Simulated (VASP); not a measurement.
Here is a VASP 6.6.1 calculation.

File INCAR:

```
  ALGO = Normal
  EDIFF = 1E-6
  ENCUT = 500
  GGA = PE
  GGA_COMPAT = False
  ISIF = 2
  ISMEAR = 0
  LASPH = True
  LCHARG = False
  LREAL = False
  LWAVE = False
  NBANDS = 32
  NELM = 120
  PREC = Accurate
  SIGMA = 0.2
```

File KPOINTS:

```
k-points
0
Gamma
  4 4 4
```

POSCAR

```
Ga2Te2Pd
1.0
   -2.7653117680      2.7653117680      3.8642638021
    2.7653117680     -2.7653117680      3.8642638021
    2.7653117680      2.7653117680     -3.8642638021
Ga Te Pd
2 2 1
Direct
    0.8380177874      0.8380177874      0.0000000000
    0.1619822126      0.1619822126      0.0000000000
    0.7500000000      0.2500000000      0.5000000000
    0.2500000000      0.7500000000      0.5000000000
    0.5000000000      0.5000000000      0.0000000000
```

Potentials or basis: VASP PAW PBE potentials, release 64 (Ga_d, Te, Pd).

Launch:

```console
$ cat potpaw_PBE.64/Ga_d/POTCAR potpaw_PBE.64/Te/POTCAR potpaw_PBE.64/Pd/POTCAR > POTCAR
$ mpirun -np 1 vasp_std > vasp.out
```

Question: What does it give for the largest force?

Answer: 0.024 eV/Å.

Question: What does it give for the band gap on the k mesh?

Answer: Zero (bands 24 and 25 overlap by 0.77 eV).

Forces on the atoms (eV/Å):
```
Ga   0.000  0.000  0.024
Ga   0.000  0.000 -0.024
Te   0.000  0.000  0.000
Te   0.000  0.000  0.000
Pd   0.000  0.000  0.000
```

Caveat: spin-orbit coupling is left out, which moves the levels of the heavy elements.

Time and hardware: the PBE single point behind this (5 atoms in its input) needed 55 s of wall time on one MPI rank of Intel Xeon 8481C. The host was shared with other jobs.
